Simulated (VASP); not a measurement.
# Ti in VASP: relaxation of the atoms with PBEsol

Aim: the relaxation of the atoms of Ti with PBEsol.

Program: VASP 6.6.1. These are calculated values, not measurements. Logs are shortened: lines on timing, memory, paths and dates and some standing lists are left out, and cuts for length are marked.

## 1. The cell of the first run

The cell holds a slab with vacuum, 3 atoms: a = 2.780 Å, b = 2.780 Å, c = 18.539 Å, α = 90.00°, β = 90.00°, γ = 109.47°.

## 2. Relaxation of the atoms, PBEsol

File INCAR:

```
SYSTEM = Ti
PREC = Accurate
ENCUT = 520
EDIFF = 1E-6
ISMEAR = 0
SIGMA = 0.1
LREAL = .False.
LASPH = .True.
NELM = 100
ALGO = Normal
ISIF = 2
LWAVE = .False.
LCHARG = .False.
LDIPOL = .True.
IDIPOL = 3
DIPOL = 0.5 0.5 0.500
GGA = PS
IBRION = 2
NSW = 70
EDIFFG = -0.03
```

File KPOINTS:

```
Automatic mesh
0
Gamma
  11 11 1
  0 0 0
```

File POSCAR:

```
Ti
1.0
    2.7797925770      0.0000000000      0.0000000000
   -0.9265975257      2.6208135753      0.0000000000
    0.0000000000      0.0000000000     18.5393822696
Ti
3
Selective dynamics
Direct
    0.5000000000      0.5000000000      0.3775746084  F F F
    0.0000000000      0.0000000000      0.5000000000  T T T
    0.5000000000      0.5000000000      0.6224253916  T T T
```

Potentials or basis: VASP PAW PBE potentials, release 64 (Ti_sv).

Launch:

```bash
$ cat potpaw_PBE.64/Ti_sv/POTCAR > POTCAR
$ mpirun -np 1 vasp_std > vasp.out
```

OUTCAR:

```text
SYSTEM = Ti
   PREC = Accurate
   ENCUT = 520
   EDIFF = 1E-6
   ISMEAR = 0
   LREAL = .False.
   LASPH = .True.
   NELM = 100
   ISIF = 2
   GGA = PS
   IBRION = 2
   NSW = 70
   EDIFFG = -0.03

 ion  position               nearest neighbor table
   1  0.500  0.500  0.378-   2 2.78   2 2.78
   2  0.000  0.000  0.500-   1 2.78   3 2.78   1 2.78   3 2.78
   3  0.500  0.500  0.622-   2 2.78   2 2.78

  LATTYP: Found a base centered orthorhombic cell.
 ALAT       =     3.2098279852
 B/A-ratio  =     1.4142135624
 C/A-ratio  =     5.7758180049

  Lattice vectors:

 A1 = (   2.7797925770,   0.0000000000,   0.0000000000)
 A2 = (  -0.9265975257,   2.6208135753,   0.0000000000)
 A3 = (   0.0000000000,   0.0000000000,  18.5393822696)

Analysis of symmetry for initial positions (statically):
=====================================================================
 Subroutine PRICEL returns:
 Original cell was already a primitive cell.

 Routine SETGRP: Setting up the symmetry group for a
 base centered orthorhombic supercell.

 Subroutine GETGRP returns: Found  8 space group operations
 (whereof  8 operations were pure point group operations)
 out of a pool of  8 trial point group operations.

The static configuration has the point symmetry D_2h.

Analysis of symmetry for dynamics (positions and initial velocities):
=====================================================================
 Subroutine PRICEL returns:
 Original cell was already a primitive cell.

 Routine SETGRP: Setting up the symmetry group for a
 base centered orthorhombic supercell.

 Subroutine GETGRP returns: Found  8 space group operations
 (whereof  8 operations were pure point group operations)
 out of a pool of  8 trial point group operations.

The dynamic configuration has the point symmetry D_2h.

Analysis of constrained symmetry for selective dynamics:
=====================================================================
 Subroutine PRICEL returns:
 Original cell was already a primitive cell.

 Routine SETGRP: Setting up the symmetry group for a
 base centered orthorhombic supercell.

 Subroutine GETGRP returns: Found  4 space group operations
 (whereof  4 operations were pure point group operations)
 out of a pool of  8 trial point group operations.

The constrained configuration has the point symmetry C_2v.

 Subroutine INISYM returns: Found  4 space group operations
 (whereof  4 operations are pure point group operations),
 and found     1 'primitive' translations

----------------------------------------------------------------------------------------

                                     Primitive cell

  volume of cell :     135.0653

  direct lattice vectors                    reciprocal lattice vectors
     2.779792577  0.000000000  0.000000000     0.359739071  0.127186968  0.000000000
    -0.926597526  2.620813575  0.000000000     0.000000000  0.381560905  0.000000000
     0.000000000  0.000000000 18.539382270     0.000000000  0.000000000  0.053939230

  length of vectors
     2.779792577  2.779792577 18.539382270     0.381560905  0.381560905  0.053939230

  position of ions in fractional coordinates (direct lattice)
     0.500000000  0.500000000  0.377574608
     0.000000000  0.000000000  0.500000000
     0.500000000  0.500000000  0.622425392

  ion indices of the primitive-cell ions
   primitive index   ion index
[... 23 lines left out ...]
     0.000000000  0.000000000  0.000000000

 Subroutine IBZKPT returns following result:
 ===========================================

 Found     36 irreducible k-points:

 Following reciprocal coordinates:
            Coordinates               Weight
  0.000000  0.000000  0.000000      1.000000
  0.090909  0.000000  0.000000      4.000000
  0.181818  0.000000  0.000000      4.000000
  0.272727  0.000000  0.000000      4.000000
  0.363636  0.000000  0.000000      4.000000
  0.454545  0.000000  0.000000      4.000000
[... 16 lines left out ...]
 -0.272727  0.181818  0.000000      4.000000
 -0.181818  0.181818  0.000000      2.000000
 [... further k-points ...]
   k-points           NKPTS =     36   k-points in BZ     NKDIM =     36   number of bands    NBANDS=     22
   number of dos      NEDOS =    301   number of ions     NIONS =      3
   total plane-waves  NPLWV =  80640
   dimension x,y,z NGX =    24 NGY =   24 NGZ =  140
   dimension x,y,z NGXF=    48 NGYF=   48 NGZF=  280
   ions per type =               3
   NGX,Y,Z   is equivalent  to a cutoff of  14.35, 14.35, 12.55 a.u.
   NGXF,Y,Z  is equivalent  to a cutoff of  28.71, 28.71, 25.11 a.u.
 SYSTEM =  Ti
   PREC   = accura    normal or accurate (medium, high low for compatibility)
   ISTART =      0    job   : 0-new  1-cont  2-samecut
   ICHARG =      2    charge: 1-file 2-atom 10-const
   ISPIN  =      1    spin polarized calculation?
   LNONCOLLINEAR =      F non collinear calculations
   LSORBIT =      F    spin-orbit coupling
   LASPH  =      T    aspherical Exc in radial PAW
   ENCUT  =  520.0 eV  38.22 Ry    6.18 a.u.   5.17  5.17 34.47*2*pi/ulx,y,z
   NELM   =    100;   NELMIN=  2; NELMDL= -5     # of ELM steps
   EDIFF  = 0.1E-05   stopping-criterion for ELM
   LREAL  =      F    real-space projection
   EDIFFG = -.3E-01   stopping-criterion for IOM
   NSW    =     70    number of steps for IOM
   IBRION =      2    ionic relax: 0-MD 1-quasi-New 2-CG
   NFREE  =      1    steps in history (QN), initial steepest desc. (CG)
   ISIF   =      2    stress and relaxation
   ISYM   =      2    0-nonsym 1-usesym 2-fastsym
   POTIM  = 0.5000    time-step for ionic-motion
   TEBEG  =    0.0;   TEEND  =   0.0 temperature during run
   PSTRESS=    0.0 pullay stress
   NELECT =      36.0000    total number of electrons
   NUPDOWN=      -1.0000    fix difference up-down
   EMIN   =  10.00;   EMAX   =-10.00  energy-range for DOS
   EFERMI =   0.00;   METHOD = LEGACY
   ISMEAR =     0;   SIGMA  =   0.10  broadening in eV -4-tet -1-fermi 0-gaus
   EFERMI_NEDOS =   21; number of points for ismear=-14 and -15
   IALGO  =     38    algorithm
   IMIX   =      4    mixing-type and parameters
     AMIX     =   0.40;   BMIX     =  1.00
     AMIX_MAG =   1.60;   BMIX_MAG =  1.00
  volume/ion in A,a.u.               =      45.02       303.82
  Fermi-wavevector in a.u.,A,eV,Ry     =   1.053564  1.990948 15.102438  1.109998
  Thomas-Fermi vector in A             =   2.188691
   LORBIT       =      0    0 simple, 1 ext, 2 COOP (PROOUT), +10 PAW based schemes
   GGA     = PS    functional components
   LHFCALC =     F    Hartree Fock is set to
   AEXX    =    0.0000 exact exchange contribution
   IVDW    =     0    specifies the selected vdW correction
   LEPSILON=     F    determine dielectric tensor
   LRPA    =     F    only Hartree local field effects (RPA)
 conjugate gradient relaxation of ions
 non-spin polarized calculation
 Gauss-broadening in eV      SIGMA  =   0.10
  energy-cutoff  :      520.00
  volume of cell :      135.07
 maximum number of plane-waves:      3672
 NGX is ok and might be reduce to    24

--------------------------------------- Ionic step        1  -------------------------------------------

 number of electron      36.0000000 magnetization

 Free energy of the ion-electron system (eV)
  ---------------------------------------------------
  ext. energy  EPLUGINS =         0.00000000
  ---------------------------------------------------
  free energy    TOTEN  =       -22.91043093 eV

  energy without entropy =      -22.87346071  energy(sigma->0) =      -22.89194582

------------------------ aborting loop because EDIFF is reached ----------------------------------------

  FORCE on cell =-STRESS in cart. coord.  units (eV):
  Direction    XX          YY          ZZ          XY          YZ          ZX
  --------------------------------------------------------------------------------------
  -------------------------------------------------------------------------------------
  Total       -2.4066350     -2.3793917     -1.9211519      0.0385278      0.0000000      0.0000000
  in kB      -28.5480882    -28.2249220    -22.7891698      0.4570260      0.0000000      0.0000000
  external PRESSURE =     -26.5207267 kB  Pullay stress =       0.0000000 kB
[... 92 lines left out ...]
  FREE ENERGIE OF THE ION-ELECTRON SYSTEM (eV)
  ---------------------------------------------------
  free  energy   TOTEN  =       -22.9371888896 eV

  energy  without entropy=      -22.9009316573  energy(sigma->0) =      -22.91906027

 vacuum level on the upper side and lower side of the slab       (xc-potential included)         0.012        -0.208

[... ionic steps 4 to 7 ...]

--------------------------------------- Ionic step        8  -------------------------------------------

 number of electron      36.0000002 magnetization

------------------------ aborting loop because EDIFF is reached ----------------------------------------
[... 63 lines left out ...]
  FREE ENERGIE OF THE ION-ELECTRON SYSTEM (eV)
  ---------------------------------------------------
  free  energy   TOTEN  =       -22.9706682625 eV

  energy  without entropy=      -22.9334948763  energy(sigma->0) =      -22.95208157

 dipolmoment           0.000000      0.000000      0.003131 electrons x Angstroem

--------------------------------------- Ionic step       10  -------------------------------------------

 number of electron      35.9999998 magnetization

 dipolmoment           0.000000      0.000000     -0.000242 electrons x Angstroem

 Free energy of the ion-electron system (eV)
  ---------------------------------------------------
  ext. energy  EPLUGINS =         0.00000000
  ---------------------------------------------------
  free energy    TOTEN  =       -22.97106782 eV

  energy without entropy =      -22.93383101  energy(sigma->0) =      -22.95244941

 E-fermi :   0.4565     XC(G=0):  -5.3777

 val. band max:        0.4547755344   @ k =   0.3636   0.1818   0.0000
 cond. band min:       0.4634223451   @ k =   0.2727   0.0000   0.0000
 fundamental gap:      0.0086468106
 Fermi energy:         0.4564744189

 k-point     1 :       0.0000    0.0000    0.0000
  band No.  band energies     occupation
      1     -55.9017      2.00000
      2     -55.8856      2.00000
      3     -55.4128      2.00000
      4     -32.4987      2.00000
      5     -32.3114      2.00000
      6     -32.0034      2.00000
[... 589 lines left out ...]
     21       1.3003      0.00000
     22       1.5783      0.00000

 [... further k-points ...]

------------------------ aborting loop because EDIFF is reached ----------------------------------------

 vacuum level on the upper side and lower side of the slab       (xc-potential included)        -0.008        -0.002

  FORCE on cell =-STRESS in cart. coord.  units (eV):
  Direction    XX          YY          ZZ          XY          YZ          ZX
  --------------------------------------------------------------------------------------
  -------------------------------------------------------------------------------------
  Total       -1.2516276     -0.8355328     -0.0419962      0.5884468      0.0000000      0.0000000
  in kB      -14.8471100     -9.9112931     -0.4981688      6.9802991      0.0000000      0.0000000
  external PRESSURE =      -8.4188573 kB  Pullay stress =       0.0000000 kB
[... 18 lines left out ...]
  FREE ENERGIE OF THE ION-ELECTRON SYSTEM (eV)
  ---------------------------------------------------
  free  energy   TOTEN  =       -22.9710678217 eV

  energy  without entropy=      -22.9338310079  energy(sigma->0) =      -22.95244941

 reached required accuracy - stopping structural energy minimisation

 vacuum level on the upper side and lower side of the slab         4.947         4.951
```

Run time: 10 min. Hardware: 1 thread of Intel Xeon Platinum 8488C (Sapphire Rapids), shared host; peak memory 0.3 GiB.

What came out:

```
Free energy               : -22.9711 eV
Energy gained by relaxing : 20.2 meV/atom
Ionic steps               : 10
Band gap on the k mesh    : zero (bands 18 and 19 overlap by 0.66 eV)
```

The path:
```
step  energy change (eV)  largest force on free atoms (eV/Å)  pressure (GPa)
   1              0.0000                              0.4184           -2.65
   2             -0.0080                              0.3772           -2.53
   3             -0.0268                              0.2347           -2.13
   4             -0.0337                              0.4507           -1.24
   5             -0.0366                              0.3102           -1.60
   6             -0.0468                              0.2353           -1.45
   7             -0.0599                              0.0466           -1.03
   8             -0.0602                              0.0472           -0.94
   9             -0.0602                              0.0489           -0.95
  10             -0.0606                              0.0091           -0.84
```

Final structure:
```
Ti
1.0
     2.77979    0.00000    0.00000
    -0.92660    2.62081    0.00000
     0.00000    0.00000   18.53938
Ti
3
Cartesian
  0.9266 1.3104 7.0000
  2.7798 0.0000 9.1325
  0.9266 1.3104 11.2685
```

Levels at points of the mesh, in eV from the Fermi level:
| k point | band 16 | band 17 | band 18 | band 19 | band 20 | band 21 |
| --- | --- | --- | --- | --- | --- | --- |
| (0.00, 0.00, 0.00) | -0.45 | -0.10 | 0.02 | 0.05 | 0.96 | 1.16 |

Caveat: the PAW data sets were made with another functional, which shifts forces and pressure a little.
